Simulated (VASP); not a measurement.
# CdInS2 (P-3m1) in VASP: further runs, part 2 of 2

VASP 6.6.1. The steps go on from the part before.

### 5 Single point, PBE (22.10 Å³/atom)

This run uses another cell than the first one, of 22.10 Å³/atom.

File INCAR:

```
SYSTEM = CdInS2
ALGO     = Normal         ! electronic algorithm
EDIFF    = 1E-6           ! SCF threshold, eV
ENCUT    = 520            ! plane-wave cutoff, eV
GGA      = PE             ! functional
ISIF     = 2              ! what is computed and relaxed
ISMEAR   = 0              ! smearing method
LASPH    = .True.         ! aspherical terms in the spheres
LCHARG   = .False.        ! write CHGCAR
LREAL    = .False.        ! projectors in reciprocal space
LWAVE    = .False.        ! write WAVECAR
NBANDS   = 26             ! bands
NELM     = 60             ! most SCF steps
PREC     = Accurate       ! precision mode
SIGMA    = 0.15           ! smearing width, eV
```

File KPOINTS:

```
k-points
0
Gamma
  15 15 8
  0 0 0
```

File POSCAR:

```
CdInS2
1.0
    4.0306524735      0.0000000000      0.0000000000
   -2.0153262367      3.4906474359      0.0000000000
    0.0000000000      0.0000000000      6.2817718800
Cd In S
1 1 2
Direct
    0.0000000000      0.0000000000      0.0000000000
    0.0000000000      0.0000000000      0.5000000000
    0.6666666667      0.3333333333      0.7578554487
    0.3333333333      0.6666666667      0.2421445513
```

Potentials or basis: VASP PAW PBE potentials, release 64 (Cd, In_d, S).

Launch:

```
$ cat potpaw_PBE.64/Cd/POTCAR potpaw_PBE.64/In_d/POTCAR potpaw_PBE.64/S/POTCAR > POTCAR
$ mpirun -np 1 vasp_std > vasp.out
```

OUTCAR:

```text
SYSTEM = CdInS2
   EDIFF = 1E-6
   ENCUT = 520
   GGA = PE
   ISIF = 2
   ISMEAR = 0
   LASPH = .True.
   LREAL = .False.
   NELM = 60
   PREC = Accurate

 ion  position               nearest neighbor table
   1  0.000  0.000  0.000-   3 2.78   4 2.78   4 2.78   3 2.78   3 2.78   4 2.78   2 3.14   2 3.14

   2  0.000  0.000  0.500-   3 2.84   4 2.84   4 2.84   3 2.84   3 2.84   4 2.84   1 3.14   1 3.14

   3  0.667  0.333  0.758-   1 2.78   1 2.78   1 2.78   2 2.84   2 2.84   2 2.84
   4  0.333  0.667  0.242-   1 2.78   1 2.78   1 2.78   2 2.84   2 2.84   2 2.84

  LATTYP: Found a hexagonal cell.
 ALAT       =     4.0306524735
 C/A-ratio  =     1.5585000000

  Lattice vectors:

 A1 = (   4.0306524735,   0.0000000000,   0.0000000000)
 A2 = (  -2.0153262367,   3.4906474359,   0.0000000000)
 A3 = (   0.0000000000,   0.0000000000,   6.2817718800)

Analysis of symmetry for initial positions (statically):
=====================================================================
[... 173 lines left out ...]
  free energy    TOTEN  =       -12.87879567 eV

  energy without entropy =      -12.86091370  energy(sigma->0) =      -12.86985468

 E-fermi :   5.3438     XC(G=0): -10.0400

 val. band max:        5.3220639314   @ k =   0.4000   0.0667   0.0000
 cond. band min:       5.3588694927   @ k =  -0.0667   0.2000   0.1250
 fundamental gap:      0.0368055613
 Fermi energy:         5.3437573020

 k-point     1 :       0.0000    0.0000    0.0000
  band No.  band energies     occupation
      1      -9.4878      2.00000
      2      -9.4351      2.00000
      3      -9.4351      2.00000
      4      -9.3807      2.00000
      5      -9.3807      2.00000
      6      -8.7112      2.00000
[... 685 lines left out ...]
     25      11.3880      0.00000
     26      12.8621      0.00000

 [... further k-points ...]

------------------------ aborting loop because EDIFF is reached ----------------------------------------

  FORCE on cell =-STRESS in cart. coord.  units (eV):
  Direction    XX          YY          ZZ          XY          YZ          ZX
  --------------------------------------------------------------------------------------
  -------------------------------------------------------------------------------------
  Total       -0.8690385     -0.8690385      4.0857237     -0.0000000      0.0000000      0.0000000
  in kB      -15.7538287    -15.7538287     74.0655195     -0.0000000      0.0000000      0.0000000
  external PRESSURE =      14.1859540 kB  Pullay stress =       0.0000000 kB

 VOLUME and BASIS-vectors are now :
 -----------------------------------------------------------------------------
  energy-cutoff  :      520.00
  volume of cell :       88.38
      direct lattice vectors                 reciprocal lattice vectors
     4.030652473  0.000000000  0.000000000     0.248098790  0.143239903  0.000000000
    -2.015326237  3.490647436  0.000000000     0.000000000  0.286479806  0.000000000
     0.000000000  0.000000000  6.281771880     0.000000000  0.000000000  0.159190754

 POSITION                                       TOTAL-FORCE (eV/Angst)
 -----------------------------------------------------------------------------------
      0.00000      0.00000      0.00000         0.000000      0.000000      0.000000
      0.00000      0.00000      3.14089         0.000000      0.000000      0.000000
      2.01533      1.16355      4.76068        -0.000000      0.000000      0.104248
     -0.00000      2.32710      1.52110         0.000000      0.000000     -0.104248
 -----------------------------------------------------------------------------------
    total drift:                               -0.000000      0.000000      0.000000

  FREE ENERGIE OF THE ION-ELECTRON SYSTEM (eV)
  ---------------------------------------------------
  free  energy   TOTEN  =       -12.8787956666 eV

  energy  without entropy=      -12.8609136960  energy(sigma->0) =      -12.86985468
```

It took 9.6 min on 1 thread of Intel Xeon 8259CL, shared host; peak memory 0.53 GiB.

What came out:

```yaml
Free_energy: -12.8788 eV
Pressure: 1.4 GPa
Largest_force: 0.104 eV/Å
Band_gap_on_the_k_mesh: zero (an odd number of electrons rules out a gap without spin polarisation)
```

Forces in eV/Å, atoms in the order of the input:
```
Cd   0.000  0.000  0.000
In   0.000  0.000  0.000
S    0.000  0.000  0.104
S    0.000  0.000 -0.104
```

Stress tensor (GPa, compression positive):
```
-1.58  0.00  0.00
 0.00 -1.58  0.00
 0.00  0.00  7.41
```

Levels at points of the mesh, in eV from the Fermi level:
```csv
k point,band 16,band 17,band 18,band 19,band 20,band 21
"(0.00, 0.00, 0.00)",-2.10,-2.07,-1.95,-1.95,0.94,4.12
"(0.00, 0.00, 0.50)",-2.29,-2.10,-2.10,0.19,0.64,4.17
```

Caveat: the stress differs along the axes, from -2 to 7 GPa; spin-orbit coupling is left out, which moves the levels of the heavy elements; an odd number of electrons without spin polarisation forces a metal; a magnetic or distorted state may lie lower.

### 6 Single point, PBE (23.27 Å³/atom)

File INCAR:

```
SYSTEM = CdInS2
PREC = Accurate ; ENCUT = 520
EDIFF = 1E-7 ; ISMEAR = 0
SIGMA = 0.15 ; LREAL = .FALSE.
LASPH = .TRUE. ; NELM = 60
ALGO = Normal ; ISIF = 2
LWAVE = .FALSE. ; LCHARG = .FALSE.
GGA = PE ; NBANDS = 26
```

File KPOINTS:

```
regular mesh
0
G
  15 15 8
  0 0 0
```

File POSCAR:

```
CdInS2
1.0
    4.0189569335      0.0000000000      0.0000000000
   -2.0094784667      3.4805188012      0.0000000000
    0.0000000000      0.0000000000      6.6553926819
Cd In S
1 1 2
Direct
    0.0000000000      0.0000000000      0.0000000000
    0.0000000000      0.0000000000      0.5000000000
    0.6666666667      0.3333333333      0.7578554487
    0.3333333333      0.6666666667      0.2421445513
```

Potentials or basis: VASP PAW PBE potentials, release 64 (Cd, In_d, S).

Launch:

```
$ cat potpaw_PBE.64/Cd/POTCAR potpaw_PBE.64/In_d/POTCAR potpaw_PBE.64/S/POTCAR > POTCAR
$ mpirun -np 1 vasp_std > vasp.out
```

OUTCAR:

```text
SYSTEM = CdInS2
   PREC = Accurate
   ENCUT = 520
   EDIFF = 1E-7
   ISMEAR = 0
   LREAL = .FALSE.
   LASPH = .TRUE.
   NELM = 60
   ISIF = 2
   GGA = PE

 ion  position               nearest neighbor table
   1  0.000  0.000  0.000-   3 2.83   4 2.83   3 2.83   4 2.83   3 2.83   4 2.83   2 3.33   2 3.33

   2  0.000  0.000  0.500-   3 2.89   4 2.89   3 2.89   4 2.89   3 2.89   4 2.89   1 3.33   1 3.33

   3  0.667  0.333  0.758-   1 2.83   1 2.83   1 2.83   2 2.89   2 2.89   2 2.89
   4  0.333  0.667  0.242-   1 2.83   1 2.83   1 2.83   2 2.89   2 2.89   2 2.89

  LATTYP: Found a hexagonal cell.
 ALAT       =     4.0189569335
 C/A-ratio  =     1.6560000000

  Lattice vectors:

 A1 = (   4.0189569335,   0.0000000000,   0.0000000000)
 A2 = (  -2.0094784667,   3.4805188012,   0.0000000000)
 A3 = (   0.0000000000,   0.0000000000,   6.6553926819)

Analysis of symmetry for initial positions (statically):
=====================================================================
 Subroutine PRICEL returns:
 Original cell was already a primitive cell.

 Routine SETGRP: Setting up the symmetry group for a
 hexagonal supercell.

 Subroutine GETGRP returns: Found 12 space group operations
 (whereof 12 operations were pure point group operations)
 out of a pool of 24 trial point group operations.

The static configuration has the point symmetry D_3d.

Analysis of symmetry for dynamics (positions and initial velocities):
=====================================================================
 Subroutine PRICEL returns:
 Original cell was already a primitive cell.

 Routine SETGRP: Setting up the symmetry group for a
 hexagonal supercell.

 Subroutine GETGRP returns: Found 12 space group operations
 (whereof 12 operations were pure point group operations)
 out of a pool of 24 trial point group operations.

The dynamic configuration has the point symmetry D_3d.

 Subroutine INISYM returns: Found 12 space group operations
[... 120 lines left out ...]
     AMIX     =   0.40;   BMIX     =  1.00
     AMIX_MAG =   1.60;   BMIX_MAG =  1.00
  volume/ion in A,a.u.               =      23.27       157.06
  Fermi-wavevector in a.u.,A,eV,Ry     =   1.203645  2.274559 19.711592  1.448761
  Thomas-Fermi vector in A             =   2.339393
   LORBIT       =      0    0 simple, 1 ext, 2 COOP (PROOUT), +10 PAW based schemes
   GGA     = PE    functional components
   LHFCALC =     F    Hartree Fock is set to
   AEXX    =    0.0000 exact exchange contribution
   IVDW    =     0    specifies the selected vdW correction
   LEPSILON=     F    determine dielectric tensor
   LRPA    =     F    only Hartree local field effects (RPA)
 non-spin polarized calculation
 Gauss-broadening in eV      SIGMA  =   0.15
  energy-cutoff  :      520.00
  volume of cell :       93.10
 maximum number of plane-waves:      2541
 NGX is ok and might be reduce to    30

 number of electron      37.0000008 magnetization

 Free energy of the ion-electron system (eV)
  ---------------------------------------------------
  ext. energy  EPLUGINS =         0.00000000
  ---------------------------------------------------
  free energy    TOTEN  =       -13.01296674 eV

  energy without entropy =      -12.99462550  energy(sigma->0) =      -13.00379612

 E-fermi :   4.6506     XC(G=0):  -9.8027

 val. band max:        4.6402927659   @ k =   0.0000   0.0000   0.3750
 cond. band min:       4.6566995433   @ k =   0.4667  -0.0000   0.0000
 fundamental gap:      0.0164067774
 Fermi energy:         4.6505776005

 k-point     1 :       0.0000    0.0000    0.0000
  band No.  band energies     occupation
      1      -9.9410      2.00000
      2      -9.9165      2.00000
      3      -9.9165      2.00000
      4      -9.8749      2.00000
      5      -9.8749      2.00000
      6      -8.9198      2.00000
[... 685 lines left out ...]
     25      10.6089      0.00000
     26      12.2408      0.00000

 [... further k-points ...]

------------------------ aborting loop because EDIFF is reached ----------------------------------------

  FORCE on cell =-STRESS in cart. coord.  units (eV):
  Direction    XX          YY          ZZ          XY          YZ          ZX
  --------------------------------------------------------------------------------------
  -------------------------------------------------------------------------------------
  Total       -2.0555765     -2.0555765      0.2298463     -0.0000000      0.0000000      0.0000000
  in kB      -35.3763650    -35.3763650      3.9556437     -0.0000000      0.0000000      0.0000000
  external PRESSURE =     -22.2656954 kB  Pullay stress =       0.0000000 kB

 VOLUME and BASIS-vectors are now :
 -----------------------------------------------------------------------------
  energy-cutoff  :      520.00
  volume of cell :       93.10
      direct lattice vectors                 reciprocal lattice vectors
     4.018956934  0.000000000  0.000000000     0.248820780  0.143656744  0.000000000
    -2.009478467  3.480518801  0.000000000     0.000000000  0.287313489  0.000000000
     0.000000000  0.000000000  6.655392682     0.000000000  0.000000000  0.150254094

 POSITION                                       TOTAL-FORCE (eV/Angst)
 -----------------------------------------------------------------------------------
      0.00000      0.00000      0.00000         0.000000      0.000000      0.000000
      0.00000      0.00000      3.32770         0.000000      0.000000      0.000000
      2.00948      1.16017      5.04383         0.000000      0.000000      0.075324
     -0.00000      2.32035      1.61157        -0.000000      0.000000     -0.075324
 -----------------------------------------------------------------------------------
    total drift:                               -0.000000      0.000000      0.000000

  FREE ENERGIE OF THE ION-ELECTRON SYSTEM (eV)
  ---------------------------------------------------
  free  energy   TOTEN  =       -13.0129667400 eV

  energy  without entropy=      -12.9946255009  energy(sigma->0) =      -13.00379612
```

It took 13 min on 1 thread of Intel Xeon 8259CL, shared host; peak memory 0.56 GiB.

What came out:

| Item | Value |
| --- | --- |
| Free energy | -13.0130 eV |
| Pressure | -2.2 GPa |
| Largest force | 0.075 eV/Å |
| Band gap on the k mesh | zero (an odd number of electrons rules out a gap without spin polarisation) |

Forces on the atoms (eV/Å):
```
Cd   0.000  0.000  0.000
In   0.000  0.000  0.000
S    0.000  0.000  0.075
S    0.000  0.000 -0.075
```

Caveat: spin-orbit coupling is left out, which moves the levels of the heavy elements; an odd number of electrons without spin polarisation forces a metal; a magnetic or distorted state may lie lower.

### 7 Overview

```tsv
cell	gap on the mesh (eV)	pressure (GPa)	largest force (eV/Å)
a = 3.707, b = 3.707, c = 7.824 Å, angles 90.0, 90.0, 120.0°, 4 atoms	none	-3.6	0.06
a = 3.860, b = 3.860, c = 7.216 Å, angles 90.0, 90.0, 120.0°, 4 atoms	none	-3.1	0.03
a = 3.939, b = 3.939, c = 6.930 Å, angles 90.0, 90.0, 120.0°, 4 atoms	none	-2.7	0.02
a = 4.031, b = 4.031, c = 6.282 Å, angles 90.0, 90.0, 120.0°, 4 atoms	none	1.4	0.10
a = 4.019, b = 4.019, c = 6.655 Å, angles 90.0, 90.0, 120.0°, 4 atoms	none	-2.2	0.08
```

Alike in all rows: task single point; level PBE; potentials or basis VASP PAW PBE potentials, release 64 (Cd, In_d, S); no spin polarisation; k mesh 15 × 15 × 8; cutoff (eV) 520; smearing gaussian 0.15 eV.

Caveats: spin-orbit coupling is left out, which moves the levels of the heavy elements; an odd number of electrons without spin polarisation forces a metal; a magnetic or distorted state may lie lower; the stress differs along the axes, from -15 to 2 GPa (at least some runs); the stress differs along the axes, from -7 to -1 GPa (at least some runs); the stress differs along the axes, from -2 to 7 GPa (at least some runs).

Absolute energies hang on the potentials; compare differences alone.

The gap in the log of VASP goes by the Fermi energy; the results here count the filled bands.